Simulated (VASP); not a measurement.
# MgO (Fm-3m) in VASP: further runs

Runs on MgO. Level: PBEsol. Tasks: single point, relaxation of cell and atoms.

Everything below comes from runs of VASP 6.6.1. Logs are shortened: lines on timing, memory, paths and dates and some standing lists are left out, and cuts for length are marked.

## Step 1: The cell of the first run

It takes space group Fm-3m (No. 225, cubic). The conventional cell has a = 4.178 Å, b = 4.178 Å, c = 4.178 Å, α = 90.00°, β = 90.00°, γ = 90.00°. Within 2.8 Å of Mg (site symmetry m-3m) lie 6 O at 2.09 Å. Within 2.8 Å of O (site symmetry m-3m) lie 6 Mg at 2.09 Å.

## Step 2: Single point, PBEsol

Input file INCAR:

```
ALGO = Normal
EDIFF = 1E-6
ENCUT = 600
GGA = PS
GGA_COMPAT = False
ISIF = 2
ISMEAR = 0
LASPH = True
LCHARG = True
LELF = True
LREAL = False
LVHAR = True
LWAVE = False
NBANDS = 11
NELM = 120
PREC = Accurate
SIGMA = 0.01
```

Input file KPOINTS:

```
k-points
0
Gamma
  10 10 10
```

Input file POSCAR:

```
MgO
1.0
    0.0000000000      2.0889926235      2.0889926235
    2.0889926235      0.0000000000      2.0889926235
    2.0889926235      2.0889926235      0.0000000000
Mg O
1 1
Direct
    0.0000000000      0.0000000000      0.0000000000
    0.5000000000      0.5000000000      0.5000000000
```

Potentials or basis: VASP PAW PBE potentials, release 64 (Mg, O).

On the command line:

```
> cat potpaw_PBE.64/Mg/POTCAR potpaw_PBE.64/O/POTCAR > POTCAR
> mpirun -np 1 vasp_std > vasp.out
```

OUTCAR:

```text
EDIFF = 1E-6
   ENCUT = 600
   GGA = PS
   ISIF = 2
   ISMEAR = 0
   LASPH = True
   LREAL = False
   NELM = 120
   PREC = Accurate

 ion  position               nearest neighbor table
   1  0.000  0.000  0.000-   2 2.09   2 2.09   2 2.09   2 2.09   2 2.09   2 2.09
   2  0.500  0.500  0.500-   1 2.09   1 2.09   1 2.09   1 2.09   1 2.09   1 2.09

  LATTYP: Found a face centered cubic cell.
 ALAT       =     4.1779852470

  Lattice vectors:

 A1 = (   0.0000000000,   2.0889926235,   2.0889926235)
 A2 = (   2.0889926235,   0.0000000000,   2.0889926235)
 A3 = (   2.0889926235,   2.0889926235,   0.0000000000)

Analysis of symmetry for initial positions (statically):
=====================================================================
 Subroutine PRICEL returns:
 Original cell was already a primitive cell.

 Routine SETGRP: Setting up the symmetry group for a
 face centered cubic supercell.

 Subroutine GETGRP returns: Found 48 space group operations
 (whereof 48 operations were pure point group operations)
 out of a pool of 48 trial point group operations.

The static configuration has the point symmetry O_h .

Analysis of symmetry for dynamics (positions and initial velocities):
=====================================================================
 Subroutine PRICEL returns:
 Original cell was already a primitive cell.

 Routine SETGRP: Setting up the symmetry group for a
 face centered cubic supercell.

 Subroutine GETGRP returns: Found 48 space group operations
 (whereof 48 operations were pure point group operations)
 out of a pool of 48 trial point group operations.

The dynamic configuration has the point symmetry O_h .

 Subroutine INISYM returns: Found 48 space group operations
 (whereof 48 operations are pure point group operations),
 and found     1 'primitive' translations

----------------------------------------------------------------------------------------

                                     Primitive cell

  volume of cell :      18.2323

  direct lattice vectors                    reciprocal lattice vectors
     0.000000000  2.088992623  2.088992623    -0.239349816  0.239349816  0.239349816
     2.088992623  0.000000000  2.088992623     0.239349816 -0.239349816  0.239349816
     2.088992623  2.088992623  0.000000000     0.239349816  0.239349816 -0.239349816

  length of vectors
     2.954281700  2.954281700  2.954281700     0.414566042  0.414566042  0.414566042

  position of ions in fractional coordinates (direct lattice)
     0.000000000  0.000000000  0.000000000
     0.500000000  0.500000000  0.500000000

  ion indices of the primitive-cell ions
[... 85 lines left out ...]
   PSTRESS=    0.0 pullay stress
   NELECT =       8.0000    total number of electrons
   NUPDOWN=      -1.0000    fix difference up-down
   EMIN   =  10.00;   EMAX   =-10.00  energy-range for DOS
   EFERMI =   0.00;   METHOD = LEGACY
   ISMEAR =     0;   SIGMA  =   0.01  broadening in eV -4-tet -1-fermi 0-gaus
   EFERMI_NEDOS =   21; number of points for ismear=-14 and -15
   IALGO  =     38    algorithm
   IMIX   =      4    mixing-type and parameters
     AMIX     =   0.40;   BMIX     =  1.00
     AMIX_MAG =   1.60;   BMIX_MAG =  1.00
  volume/ion in A,a.u.               =       9.12        61.52
  Fermi-wavevector in a.u.,A,eV,Ry     =   1.244012  2.350842 21.055914  1.547566
  Thomas-Fermi vector in A             =   2.378298
   LORBIT       =      0    0 simple, 1 ext, 2 COOP (PROOUT), +10 PAW based schemes
   GGA     = PS    functional components
   LHFCALC =     F    Hartree Fock is set to
   AEXX    =    0.0000 exact exchange contribution
   IVDW    =     0    specifies the selected vdW correction
   LEPSILON=     F    determine dielectric tensor
   LRPA    =     F    only Hartree local field effects (RPA)
 non-spin polarized calculation
 Gauss-broadening in eV      SIGMA  =   0.01
  energy-cutoff  :      600.00
  volume of cell :       18.23
 maximum number of plane-waves:       620
   NGX = 11   NGY = 11   NGZ = 11

 number of electron       8.0000002 magnetization

 Free energy of the ion-electron system (eV)
  ---------------------------------------------------
  ext. energy  EPLUGINS =         0.00000000
  ---------------------------------------------------
  free energy    TOTEN  =       -12.51007735 eV

  energy without entropy =      -12.51007735  energy(sigma->0) =      -12.51007735

 E-fermi :   3.4073     XC(G=0): -11.4284

 val. band max:        3.2507699044   @ k =   0.0000   0.0000   0.0000
 cond. band min:       8.1254730145   @ k =   0.0000   0.0000   0.0000
 fundamental gap:      4.8747031101
 Fermi energy:         3.4073419057

 k-point     1 :       0.0000    0.0000    0.0000
  band No.  band energies     occupation
      1     -14.0826      2.00000
      2       3.2508      2.00000
      3       3.2508      2.00000
      4       3.2508      2.00000
      5       8.1255      0.00000
      6      19.0198      0.00000
      7      19.0198      0.00000
      8      19.0198      0.00000
      9      22.9266      0.00000
     10      24.8395      0.00000
     11      24.8395      0.00000
[... 309 lines left out ...]
 k-point    24 :       0.4000    0.3000    0.0000
  band No.  band energies     occupation
      1     -12.7596      2.00000
      2      -0.4571      2.00000
      3       1.8918      2.00000
      4       2.1217      2.00000
      5      12.9229      0.00000
      6      13.3690      0.00000
      7      16.9908      0.00000
      8      21.6159      0.00000
      9      21.8248      0.00000
     10      28.3136      0.00000
     11      30.6351      0.00000

 [... further k-points ...]

------------------------ aborting loop because EDIFF is reached ----------------------------------------

  FORCE on cell =-STRESS in cart. coord.  units (eV):
  Direction    XX          YY          ZZ          XY          YZ          ZX
  --------------------------------------------------------------------------------------
  -------------------------------------------------------------------------------------
  Total        0.4093023      0.4093023      0.4093023      0.0000000      0.0000000      0.0000000
  in kB       35.9678125     35.9678125     35.9678125      0.0000000      0.0000000      0.0000000
  external PRESSURE =      35.9678125 kB  Pullay stress =       0.0000000 kB

 VOLUME and BASIS-vectors are now :
 -----------------------------------------------------------------------------
  energy-cutoff  :      600.00
  volume of cell :       18.23
      direct lattice vectors                 reciprocal lattice vectors
     0.000000000  2.088992623  2.088992623    -0.239349816  0.239349816  0.239349816
     2.088992623  0.000000000  2.088992623     0.239349816 -0.239349816  0.239349816
     2.088992623  2.088992623  0.000000000     0.239349816  0.239349816 -0.239349816

 POSITION                                       TOTAL-FORCE (eV/Angst)
 -----------------------------------------------------------------------------------
      0.00000      0.00000      0.00000        -0.000000     -0.000000     -0.000000
      2.08899      2.08899      2.08899         0.000000      0.000000      0.000000
 -----------------------------------------------------------------------------------
    total drift:                               -0.000000     -0.000000      0.000000

  FREE ENERGIE OF THE ION-ELECTRON SYSTEM (eV)
  ---------------------------------------------------
  free  energy   TOTEN  =       -12.5100773514 eV

  energy  without entropy=      -12.5100773514  energy(sigma->0) =      -12.51007735
```

OSZICAR:

```text
N       E                     dE             d eps       ncg     rms          rms(c)
DAV:   1     0.161495876624E+02    0.16150E+02   -0.49391E+03  1178   0.728E+02
DAV:   2    -0.132076470005E+02   -0.29357E+02   -0.28795E+02  1216   0.145E+02
DAV:   3    -0.138990459093E+02   -0.69140E+00   -0.69078E+00  1249   0.192E+01
DAV:   4    -0.139006770120E+02   -0.16311E-02   -0.16311E-02  1142   0.106E+00
DAV:   5    -0.139006821153E+02   -0.51033E-05   -0.51033E-05  1205   0.578E-02    0.669E+00
DAV:   6    -0.125445767472E+02    0.13561E+01   -0.74774E+00  1070   0.151E+01    0.215E+00
DAV:   7    -0.125235470771E+02    0.21030E-01   -0.55752E-02  1133   0.207E+00    0.130E+00
DAV:   8    -0.125105150139E+02    0.13032E-01   -0.23066E-02  1088   0.175E+00    0.229E-01
DAV:   9    -0.125101730561E+02    0.34196E-03   -0.45899E-04  1178   0.148E-01    0.140E-01
DAV:  10    -0.125100748883E+02    0.98168E-04   -0.55463E-04  1139   0.172E-01    0.428E-03
DAV:  11    -0.125100769978E+02   -0.21094E-05   -0.35439E-06  1148   0.148E-02    0.378E-03
DAV:  12    -0.125100773514E+02   -0.35361E-06   -0.14560E-07   610   0.338E-03
   1 F= -.12510077E+02 E0= -.12510077E+02  d E =-.578167-111
```

Wall time 8.2 s (1 thread of Intel Xeon 8481C, shared host); peak memory 0.15 GiB.

Results:

```
Free energy            : -12.5101 eV
Pressure               : 3.6 GPa
Band gap on the k mesh : 4.87 eV
```

Levels at points of the mesh, in eV from the valence-band top:
```
           k point  band 1  band 2  band 3  band 4  band 5  band 6  band 7  band 8
(0.00, 0.00, 0.00)  -17.33    0.00    0.00    0.00    4.87   15.77   15.77   15.77
(0.50, 0.00, 0.00)  -15.96   -4.79   -0.69   -0.69    7.90   12.78   16.43   16.43
(0.50, 0.50, 0.00)  -15.68   -4.25   -1.40   -1.40    8.95   10.14   13.23   19.21
```

Caveat: the cell stands under pressure; the PAW data sets were made with another functional, which shifts forces and pressure a little.

## Step 3: Relaxation of cell and atoms, PBEsol, target pressure 15 GPa, at which the enthalpy is minimised

This run uses another cell than the first one, of 9.08 Å³/atom.

Input file INCAR:

```
PREC = Accurate
ENCUT = 600
EDIFF = 1E-7
ISMEAR = 0
SIGMA = 0.01
LREAL = False
LASPH = True
NELM = 120
ALGO = Normal
ISIF = 3
LWAVE = False
LCHARG = False
GGA = PS
IBRION = 2
NSW = 80
EDIFFG = -0.001
PSTRESS = 150.0
GGA_COMPAT = False
NELMIN = 4
```

Input file KPOINTS:

```
Automatic mesh
0
Gamma
  10 10 10
```

Input file POSCAR:

```
MgO
1.0
    0.0000000000      2.0862311334      2.0862311334
    2.0862311334      0.0000000000      2.0862311334
    2.0862311334      2.0862311334      0.0000000000
Mg O
1 1
Direct
    0.0000000000      0.0000000000      0.0000000000
    0.5000000000      0.5000000000      0.5000000000
```

Potentials or basis: VASP PAW PBE potentials, release 64 (Mg, O).

On the command line:

```
> cat potpaw_PBE.64/Mg/POTCAR potpaw_PBE.64/O/POTCAR > POTCAR
> mpirun -np 1 vasp_std > vasp.out
```

OUTCAR:

```text
PREC = Accurate
   ENCUT = 600
   EDIFF = 1E-7
   ISMEAR = 0
   LREAL = False
   LASPH = True
   NELM = 120
   ISIF = 3
   GGA = PS
   IBRION = 2
   NSW = 80
   EDIFFG = -0.001
   PSTRESS = 150.0
   NELMIN = 4

 ion  position               nearest neighbor table
   1  0.000  0.000  0.000-   2 2.09   2 2.09   2 2.09   2 2.09   2 2.09   2 2.09
   2  0.500  0.500  0.500-   1 2.09   1 2.09   1 2.09   1 2.09   1 2.09   1 2.09

  LATTYP: Found a face centered cubic cell.
 ALAT       =     4.1724622668

  Lattice vectors:

 A1 = (   0.0000000000,   2.0862311334,   2.0862311334)
 A2 = (   2.0862311334,   0.0000000000,   2.0862311334)
 A3 = (   2.0862311334,   2.0862311334,   0.0000000000)

Analysis of symmetry for initial positions (statically):
=====================================================================
 Subroutine PRICEL returns:
 Original cell was already a primitive cell.

 Routine SETGRP: Setting up the symmetry group for a
 face centered cubic supercell.

 Subroutine GETGRP returns: Found 48 space group operations
 (whereof 48 operations were pure point group operations)
 out of a pool of 48 trial point group operations.

The static configuration has the point symmetry O_h .

Analysis of symmetry for dynamics (positions and initial velocities):
=====================================================================
 Subroutine PRICEL returns:
 Original cell was already a primitive cell.

 Routine SETGRP: Setting up the symmetry group for a
 face centered cubic supercell.

 Subroutine GETGRP returns: Found 48 space group operations
 (whereof 48 operations were pure point group operations)
 out of a pool of 48 trial point group operations.

The dynamic configuration has the point symmetry O_h .

 Subroutine INISYM returns: Found 48 space group operations
 (whereof 48 operations are pure point group operations),
[... 125 lines left out ...]
   LEPSILON=     F    determine dielectric tensor
   LRPA    =     F    only Hartree local field effects (RPA)
 conjugate gradient relaxation of ions
 non-spin polarized calculation
 Gauss-broadening in eV      SIGMA  =   0.01
  energy-cutoff  :      600.00
  volume of cell :       18.16
 maximum number of plane-waves:       620
   NGX = 11   NGY = 11   NGZ = 11

--------------------------------------- Ionic step        1  -------------------------------------------

 number of electron       8.0000002 magnetization

 Free energy of the ion-electron system (eV)
  ---------------------------------------------------
  ext. energy  EPLUGINS =         0.00000000
  ---------------------------------------------------
  free energy    TOTEN  =       -12.50812573 eV

  energy without entropy =      -12.50812573  energy(sigma->0) =      -12.50812573

------------------------ aborting loop because EDIFF is reached ----------------------------------------

  FORCE on cell =-STRESS in cart. coord.  units (eV):
  Direction    XX          YY          ZZ          XY          YZ          ZX
  --------------------------------------------------------------------------------------
  -------------------------------------------------------------------------------------
  Total        0.4892565      0.4892565      0.4892565     -0.0000000      0.0000000     -0.0000000
  in kB       43.1648218     43.1648218     43.1648218     -0.0000000      0.0000000     -0.0000000
  external PRESSURE =    -106.8351782 kB  Pullay stress =     150.0000000 kB
[... 177 lines left out ...]
--------------------------------------- Ionic step        6  -------------------------------------------

 number of electron       7.9999997 magnetization

 Free energy of the ion-electron system (eV)
  ---------------------------------------------------
  ext. energy  EPLUGINS =         0.00000000
  ---------------------------------------------------
  free energy    TOTEN  =       -12.45227750 eV

  energy without entropy =      -12.45227750  energy(sigma->0) =      -12.45227750

 E-fermi :   3.8534     XC(G=0): -11.7133

 val. band max:        3.7092254845   @ k =   0.0000   0.0000   0.0000
 cond. band min:       9.1807560353   @ k =   0.0000   0.0000   0.0000
 fundamental gap:      5.4715305508
 Fermi energy:         3.8534018953

 k-point     1 :       0.0000    0.0000    0.0000
  band No.  band energies     occupation
      1     -13.9429      2.00000
      2       3.7092      2.00000
      3       3.7092      2.00000
      4       3.7092      2.00000
      5       9.1808      0.00000
      6      19.7963      0.00000
      7      19.7963      0.00000
      8      19.7963      0.00000
[... 243 lines left out ...]
 k-point    24 :       0.4000    0.3000    0.0000
  band No.  band energies     occupation
      1     -12.4778      2.00000
      2      -0.1963      2.00000
      3       2.2616      2.00000
      4       2.5073      2.00000
      5      13.6869      0.00000
      6      14.2860      0.00000
      7      18.0819      0.00000
      8      22.8491      0.00000

 [... further k-points ...]

------------------------ aborting loop because EDIFF is reached ----------------------------------------

  FORCE on cell =-STRESS in cart. coord.  units (eV):
  Direction    XX          YY          ZZ          XY          YZ          ZX
  --------------------------------------------------------------------------------------
  -------------------------------------------------------------------------------------
  Total        1.6112456      1.6112456      1.6112456      0.0000000      0.0000000      0.0000000
  in kB      149.9992063    149.9992063    149.9992063      0.0000000      0.0000000      0.0000000
  external PRESSURE =      -0.0007937 kB  Pullay stress =     150.0000000 kB
[... 21 lines left out ...]
  energy  without entropy=      -12.4522774971  energy(sigma->0) =      -12.45227750

  enthalpy is  TOTEN    =       -10.8410233329 eV   P V=        1.6112541643

 reached required accuracy - stopping structural energy minimisation
```

CONTCAR:

```text
MgO
   1.00000000000000
    -0.0000000000000000    2.0492005329632512    2.0492005329632512
     2.0492005329632512   -0.0000000000000000    2.0492005329632512
     2.0492005329632512    2.0492005329632512   -0.0000000000000000
  Mg              O
     1     1
Direct
     0.0000000000000000    0.0000000000000000    0.0000000000000000
     0.5000000000000000    0.5000000000000000    0.5000000000000000

  0.00000000E+00  0.00000000E+00  0.00000000E+00
  0.00000000E+00  0.00000000E+00  0.00000000E+00
```

It took 44 s on 1 thread of Intel Xeon 8481C, shared host; peak memory 0.15 GiB.

What came out:

```yaml
Free_energy: -12.4523 eV
Relaxed_volume: 8.61 Å³/atom
Relaxed_cell: a = 2.898 Å, b = 2.898 Å, c = 2.898 Å, α = 60.00°, β = 60.00°, γ = 60.00°
Space_group_after_relaxing_to_0.1_Å: Fm-3m (No. 225)
Energy_change_on_relaxing_the_run_minimises_the_enthalpy: +27.9 meV/atom
Ionic_steps: 6
Pressure_after_relaxing: 15.0 GPa
Band_gap_on_the_k_mesh: 5.47 eV
```

Step by step:
```
step  energy change (eV)  largest force (eV/Å)  pressure (GPa)  volume (Å³)
   1              0.0000                0.0000            4.32        18.16
   2              0.1266                0.0000           23.35        16.61
   3              0.0556                0.0000           14.97        17.21
   4              0.0574                0.0000           15.21        17.19
   5              0.0549                0.0000           14.88        17.22
   6              0.0558                0.0000           15.00        17.21
```

Final structure:
```cif
data_structure
_symmetry_space_group_name_H-M 'P 1'
_symmetry_Int_Tables_number 1
_cell_length_a 2.8980
_cell_length_b 2.8980
_cell_length_c 2.8980
_cell_angle_alpha 60.000
_cell_angle_beta 60.000
_cell_angle_gamma 60.000
_cell_volume 17.21
loop_
_atom_site_label
_atom_site_type_symbol
_atom_site_fract_x
_atom_site_fract_y
_atom_site_fract_z
_atom_site_occupancy
Mg1 Mg 0.00000 0.00000 0.00000 1
O1 O 0.50000 0.50000 0.50000 1
```

Caveat: the cell is relaxed towards a set pressure, so the run minimises the enthalpy, not the energy; the PAW data sets were made with another functional, which shifts forces and pressure a little.
